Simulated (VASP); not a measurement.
# WSeS in VASP: single point with PBEsol+D4

Aim: the single point of WSeS with PBEsol+D4.

All numbers are computed with VASP 6.6.1; they aren't measurements. Logs are shortened: lines on timing, memory, paths and dates and some standing lists are left out, and cuts for length are marked.

## (1) The cell of the first run

The cell holds a slab with vacuum, 3 atoms: a = 3.272 Å, b = 3.272 Å, c = 26.000 Å, α = 90.00°, β = 90.00°, γ = 120.00°.

## (2) Single point, PBEsol+D4

File INCAR:

```
ALGO = Normal ; DIPOL = 0.5 0.5 0.361
EDIFF = 1E-6 ; ENCUT = 400
GGA = PS ; GGA_COMPAT = F
IDIPOL = 3 ; ISIF = 2
ISMEAR = 0 ; IVDW = 13
LASPH = T ; LCHARG = F
LDIPOL = T ; LREAL = F
LWAVE = F ; NBANDS = 20
NELM = 120 ; NELMDL = -8
PREC = Accurate ; SIGMA = 0.04
```

File KPOINTS:

```
k-points
0
Gamma
  12 12 1
```

File POSCAR:

```
WSeS
1.0
    3.2724904498      0.0000000000      0.0000000000
   -1.6362452249      2.8340598632      0.0000000000
    0.0000000000      0.0000000000     26.0000000000
S W Se
1 1 1
Direct
    0.6666666667      0.3333333333      0.3006688114
    0.3333333333      0.6666666667      0.3586607368
    0.6666666667      0.3333333333      0.4231120969
```

Potentials or basis: VASP PAW PBE potentials, release 64 (S, W_sv, Se).

Run with:

```console
cat potpaw_PBE.64/S/POTCAR potpaw_PBE.64/W_sv/POTCAR potpaw_PBE.64/Se/POTCAR > POTCAR
mpirun -np 1 vasp_std > vasp.out
```

OUTCAR:

```text
EDIFF = 1E-6
   ENCUT = 400
   GGA = PS
   ISIF = 2
   ISMEAR = 0
   IVDW = 13
   LASPH = T
   LREAL = F
   NELM = 120
   NELMDL = -8
   PREC = Accurate

 ion  position               nearest neighbor table
   1  0.667  0.333  0.301-   2 2.42   2 2.42   2 2.42
   2  0.333  0.667  0.359-   1 2.42   1 2.42   1 2.42   3 2.53   3 2.53   3 2.53
   3  0.667  0.333  0.423-   2 2.53   2 2.53   2 2.53

  LATTYP: Found a hexagonal cell.
 ALAT       =     3.2724904498
 C/A-ratio  =     7.9450193664

  Lattice vectors:

 A1 = (   3.2724904498,   0.0000000000,   0.0000000000)
 A2 = (  -1.6362452249,   2.8340598632,   0.0000000000)
 A3 = (   0.0000000000,   0.0000000000,  26.0000000000)

Analysis of symmetry for initial positions (statically):
=====================================================================
 Subroutine PRICEL returns:
 Original cell was already a primitive cell.

 Routine SETGRP: Setting up the symmetry group for a
 hexagonal supercell.

 Subroutine GETGRP returns: Found  6 space group operations
 (whereof  6 operations were pure point group operations)
 out of a pool of 24 trial point group operations.

The static configuration has the point symmetry C_3v.

Analysis of symmetry for dynamics (positions and initial velocities):
=====================================================================
 Subroutine PRICEL returns:
 Original cell was already a primitive cell.

 Routine SETGRP: Setting up the symmetry group for a
 hexagonal supercell.

 Subroutine GETGRP returns: Found  6 space group operations
 (whereof  6 operations were pure point group operations)
 out of a pool of 24 trial point group operations.

The dynamic configuration has the point symmetry C_3v.

 Subroutine INISYM returns: Found  6 space group operations
 (whereof  6 operations are pure point group operations),
 and found     1 'primitive' translations

----------------------------------------------------------------------------------------

                                     Primitive cell

  volume of cell :     241.1353

  direct lattice vectors                    reciprocal lattice vectors
     3.272490450  0.000000000  0.000000000     0.305577668  0.176425349  0.000000000
    -1.636245225  2.834059863  0.000000000     0.000000000  0.352850698  0.000000000
     0.000000000  0.000000000 26.000000000     0.000000000  0.000000000  0.038461538

  length of vectors
     3.272490450  3.272490450 26.000000000     0.352850698  0.352850698  0.038461538

  position of ions in fractional coordinates (direct lattice)
     0.666666667  0.333333333  0.300668811
     0.333333333  0.666666667  0.358660737
     0.666666667  0.333333333  0.423112097

  ion indices of the primitive-cell ions
   primitive index   ion index
                 1           1
                 2           2
                 3           3

----------------------------------------------------------------------------------------

 KPOINTS: k-points

Automatic generation of k-mesh.
 Grid dimensions read from file:
 generate k-points for:   12   12    1

 Generating k-lattice:

  Cartesian coordinates                     Fractional coordinates (reciprocal lattice)
     0.025464806  0.014702112  0.000000000     0.083333333 -0.000000000  0.000000000
     0.000000000  0.029404225  0.000000000     0.000000000  0.083333333  0.000000000
     0.000000000  0.000000000  0.038461538     0.000000000  0.000000000  1.000000000

  Length of vectors
     0.029404225  0.029404225  0.038461538

  Shift w.r.t. Gamma in fractional coordinates (k-lattice)
     0.000000000  0.000000000  0.000000000

 Subroutine IBZKPT returns following result:
 ===========================================

 Found     19 irreducible k-points:

 Following reciprocal coordinates:
            Coordinates               Weight
  0.000000  0.000000  0.000000      1.000000
  0.083333  0.000000  0.000000      6.000000
  0.166667  0.000000  0.000000      6.000000
  0.250000  0.000000  0.000000      6.000000
  0.333333  0.000000  0.000000      6.000000
  0.416667  0.000000  0.000000      6.000000
[... 11 lines left out ...]
  0.333333  0.250000  0.000000     12.000000
  0.333333  0.333333  0.000000      2.000000
   k-points           NKPTS =     19   k-points in BZ     NKDIM =     19   number of bands    NBANDS=     20
   number of dos      NEDOS =    301   number of ions     NIONS =      3
   total plane-waves  NPLWV = 103680
   dimension x,y,z NGX =    24 NGY =   24 NGZ =  180
   dimension x,y,z NGXF=    48 NGYF=   48 NGZF=  360
   ions per type =               1   1   1
   NGX,Y,Z   is equivalent  to a cutoff of  12.19, 12.19, 11.51 a.u.
   NGXF,Y,Z  is equivalent  to a cutoff of  24.38, 24.38, 23.02 a.u.
 SYSTEM =  unknown system
   PREC   = accura    normal or accurate (medium, high low for compatibility)
   ISTART =      0    job   : 0-new  1-cont  2-samecut
   ICHARG =      2    charge: 1-file 2-atom 10-const
   ISPIN  =      1    spin polarized calculation?
   LNONCOLLINEAR =      F non collinear calculations
   LSORBIT =      F    spin-orbit coupling
   LASPH  =      T    aspherical Exc in radial PAW
   ENCUT  =  400.0 eV  29.40 Ry    5.42 a.u.   5.34  5.34 42.40*2*pi/ulx,y,z
   NELM   =    120;   NELMIN=  2; NELMDL= -8     # of ELM steps
   EDIFF  = 0.1E-05   stopping-criterion for ELM
   LREAL  =      F    real-space projection
   EDIFFG = 0.1E-04   stopping-criterion for IOM
   NSW    =      0    number of steps for IOM
   IBRION =     -1    ionic relax: 0-MD 1-quasi-New 2-CG
   NFREE  =      0    steps in history (QN), initial steepest desc. (CG)
   ISIF   =      2    stress and relaxation
   ISYM   =      2    0-nonsym 1-usesym 2-fastsym
   POTIM  = 0.5000    time-step for ionic-motion
   TEBEG  =    0.0;   TEEND  =   0.0 temperature during run
   PSTRESS=    0.0 pullay stress
   NELECT =      26.0000    total number of electrons
   NUPDOWN=      -1.0000    fix difference up-down
   EMIN   =  10.00;   EMAX   =-10.00  energy-range for DOS
   EFERMI =   0.00;   METHOD = LEGACY
   ISMEAR =     0;   SIGMA  =   0.04  broadening in eV -4-tet -1-fermi 0-gaus
   EFERMI_NEDOS =   21; number of points for ismear=-14 and -15
   IALGO  =     38    algorithm
   IMIX   =      4    mixing-type and parameters
     AMIX     =   0.40;   BMIX     =  1.00
     AMIX_MAG =   1.60;   BMIX_MAG =  1.00
  volume/ion in A,a.u.               =      80.38       542.42
  Fermi-wavevector in a.u.,A,eV,Ry     =   0.779194  1.472463  8.260690  0.607144
  Thomas-Fermi vector in A             =   1.882248
   LORBIT       =      0    0 simple, 1 ext, 2 COOP (PROOUT), +10 PAW based schemes
   GGA     = PS    functional components
   LHFCALC =     F    Hartree Fock is set to
   AEXX    =    0.0000 exact exchange contribution
   IVDW    =    13    specifies the selected vdW correction
   LEPSILON=     F    determine dielectric tensor
   LRPA    =     F    only Hartree local field effects (RPA)
 non-spin polarized calculation
 Gauss-broadening in eV      SIGMA  =   0.04
  energy-cutoff  :      400.00
  volume of cell :      241.14
 maximum number of plane-waves:      4453
 NGX is ok and might be reduce to    24
   NGX = 11   NGY = 11   NGZ = 85

 dipolmoment           0.000000      0.000000      0.000015 electrons x Angstroem

 number of electron      25.9999999 magnetization

 dipolmoment           0.000000      0.000000     -0.033608 electrons x Angstroem

 Free energy of the ion-electron system (eV)
  ---------------------------------------------------
  ext. energy  EPLUGINS =         0.00000000
  ---------------------------------------------------
  free energy    TOTEN  =       -24.17680829 eV

  energy without entropy =      -24.17680829  energy(sigma->0) =      -24.17680829

 E-fermi :  -2.4643     XC(G=0):  -3.0029

 val. band max:       -2.6500479200   @ k =   0.0000   0.0000   0.0000
 cond. band min:      -1.2132020957   @ k =   0.3333   0.3333   0.0000
 fundamental gap:      1.4368458243
 Fermi energy:        -2.4643468020

 k-point     1 :       0.0000    0.0000    0.0000
  band No.  band energies     occupation
      1     -76.7153      2.00000
      2     -40.9423      2.00000
      3     -40.8366      2.00000
      4     -40.8366      2.00000
      5     -17.4967      2.00000
      6     -15.8920      2.00000
[... 12 lines left out ...]
     19       2.4198      0.00000
     20       2.7864      0.00000

 k-point     2 :       0.0833    0.0000    0.0000
  band No.  band energies     occupation
      1     -76.7145      2.00000
      2     -40.9391      2.00000
      3     -40.8537      2.00000
      4     -40.8406      2.00000
      5     -17.3908      2.00000
      6     -15.8477      2.00000
[... 12 lines left out ...]
     19       2.7039      0.00000
     20       2.9184      0.00000

 k-point     3 :       0.1667    0.0000    0.0000
  band No.  band energies     occupation
      1     -76.7125      2.00000
      2     -40.9305      2.00000
      3     -40.9004      2.00000
      4     -40.8515      2.00000
      5     -17.0883      2.00000
      6     -15.7220      2.00000
[... 12 lines left out ...]
     19       3.2478      0.00000
     20       3.3059      0.00000

 k-point     4 :       0.2500    0.0000    0.0000
  band No.  band energies     occupation
      1     -76.7096      2.00000
      2     -40.9634      2.00000
      3     -40.9186      2.00000
      4     -40.8664      2.00000
      5     -16.6364      2.00000
      6     -15.5378      2.00000
[... 314 lines left out ...]
 k-point    18 :       0.3333    0.2500    0.0000
  band No.  band energies     occupation
      1     -76.7030      2.00000
      2     -41.0445      2.00000
      3     -40.9683      2.00000
      4     -40.8905      2.00000
      5     -15.3068      2.00000
      6     -14.9945      2.00000
[... 12 lines left out ...]
     19       4.6714      0.00000
     20       6.0958      0.00000

 k-point    19 :       0.3333    0.3333    0.0000
  band No.  band energies     occupation
      1     -76.7026      2.00000
      2     -41.0256      2.00000
      3     -40.9977      2.00000
      4     -40.8889      2.00000
      5     -15.2212      2.00000
      6     -14.9537      2.00000
[... 12 lines left out ...]
     19       3.9602      0.00000
     20       6.4092      0.00000

------------------------ aborting loop because EDIFF is reached ----------------------------------------

 vacuum level on the upper side and lower side of the slab       (xc-potential included)        -0.329         0.312

  DFT-D4 for vdW energy calculation

  Edisp (eV):   -0.52924

  FORCE on cell =-STRESS in cart. coord.  units (eV):
  Direction    XX          YY          ZZ          XY          YZ          ZX
  --------------------------------------------------------------------------------------
  -------------------------------------------------------------------------------------
  Total      -2.21313    -2.21313     0.21899    -0.00000     0.00000     0.00000
  in kB     -14.70473   -14.70473     1.45506    -0.00000     0.00000     0.00000
  external pressure =       -9.32 kB  Pullay stress =        0.00 kB

 VOLUME and BASIS-vectors are now :
 -----------------------------------------------------------------------------
  energy-cutoff  :      400.00
  volume of cell :      241.14
      direct lattice vectors                 reciprocal lattice vectors
     3.272490450  0.000000000  0.000000000     0.305577668  0.176425349  0.000000000
    -1.636245225  2.834059863  0.000000000     0.000000000  0.352850698  0.000000000
     0.000000000  0.000000000 26.000000000     0.000000000  0.000000000  0.038461538

 POSITION                                       TOTAL-FORCE (eV/Angst)
 -----------------------------------------------------------------------------------
      1.63625      0.94469      7.81739        -0.000000      0.000000     -0.022938
     -0.00000      1.88937      9.32518         0.000000     -0.000000     -0.098062
      1.63625      0.94469     11.00091        -0.000000      0.000000      0.121000
 -----------------------------------------------------------------------------------
    total drift:                                0.000000      0.000000     -0.000081

  FREE ENERGIE OF THE ION-ELECTRON SYSTEM (eV)
  ---------------------------------------------------
  free  energy   TOTEN  =       -24.7060449882 eV

  energy  without entropy=      -24.7060449882  energy(sigma->0) =      -24.70604499

 vacuum level on the upper side and lower side of the slab         2.437         3.094
```

Wall time 4.4 min (1 thread of Intel Xeon 8481C, shared host); peak memory 0.34 GiB.

What came out:

* Free energy: -24.7060 eV
* Largest force: 0.121 eV/Å
* Band gap on the k mesh: 1.44 eV (least direct gap 1.55 eV)
* Dispersion energy per atom: -0.176 eV

Forces on the atoms (eV/Å):
```
S    0.000  0.000 -0.023
W    0.000  0.000 -0.098
Se   0.000  0.000  0.121
```

Levels at points of the mesh, in eV from the valence-band top:
```csv
k point,band 11,band 12,band 13,band 14,band 15,band 16
"(0.00, 0.00, 0.00)",-1.51,-1.51,0.00,2.79,2.79,3.11
"(0.50, 0.00, 0.00)",-2.07,-1.23,-0.97,2.41,2.82,3.74
```

Caveat: the PAW data sets were made with another functional, which shifts forces and pressure a little; spin-orbit coupling is left out, which moves the levels of the heavy elements.
